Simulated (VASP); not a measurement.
Wanted: the native input for a VASP 6.6.1 run.

```
Task                   : single point
Functional             : LDA
Potentials or basis    : VASP PAW LDA potentials, release 64 (C, N)
Cutoff                 : 600 eV
k mesh                 : 7 × 7 × 7
Occupations            : gaussian, width 0.01 eV
Spin                   : no spin polarisation
Dipole correction      : no
Further INCAR settings : ALGO = Normal; EDIFF = 1e-06; NBANDS = 25
```

The structure of C3N4 lies in POSCAR:

```
C3N4
1.0
    3.4567650000      0.0000000000      0.0000000000
    0.0000000000      3.4567650000      0.0000000000
    0.0000000000      0.0000000000      3.4567650000
C N
3 4
Direct
    0.0000000000      0.0000000000      0.5000000000
    0.5000000000      0.0000000000      0.0000000000
    0.0000000000      0.5000000000      0.0000000000
    0.2456870000      0.2456870000      0.7543130000
    0.7543130000      0.7543130000      0.7543130000
    0.2456870000      0.7543130000      0.2456870000
    0.7543130000      0.2456870000      0.2456870000
```

One way to write it, as run:

INCAR

```
SYSTEM = C3N4
PREC = Accurate
ENCUT = 600
EDIFF = 1E-6
ISMEAR = 0
SIGMA = 0.01
LREAL = .False.
LASPH = .True.
NELM = 120
ALGO = Normal
ISIF = 2
LWAVE = .False.
LCHARG = .True.
GGA = CA
LELF = .True.
LVHAR = .True.
NBANDS = 25
GGA_COMPAT = .False.
```

KPOINTS

```
Automatic mesh
0
Gamma
  7 7 7
  0 0 0
```

Potentials or basis: VASP PAW LDA potentials, release 64 (C, N).

Command:

```console
$ cat potpaw_LDA.64/C/POTCAR potpaw_LDA.64/N/POTCAR > POTCAR
$ mpirun -np 1 vasp_std > vasp.out
```

It gave:

```yaml
Pressure: -16.7 GPa
Largest_force: 0.324 eV/Å
Band_gap_on_the_k_mesh: 2.38 eV
```

Caveat: the cell stands under tension; an odd mesh through Γ misses points on the zone boundary, where band edges can lie.

It used 26 s of CPU time on 1 thread of Intel Xeon 8481C (shared host).
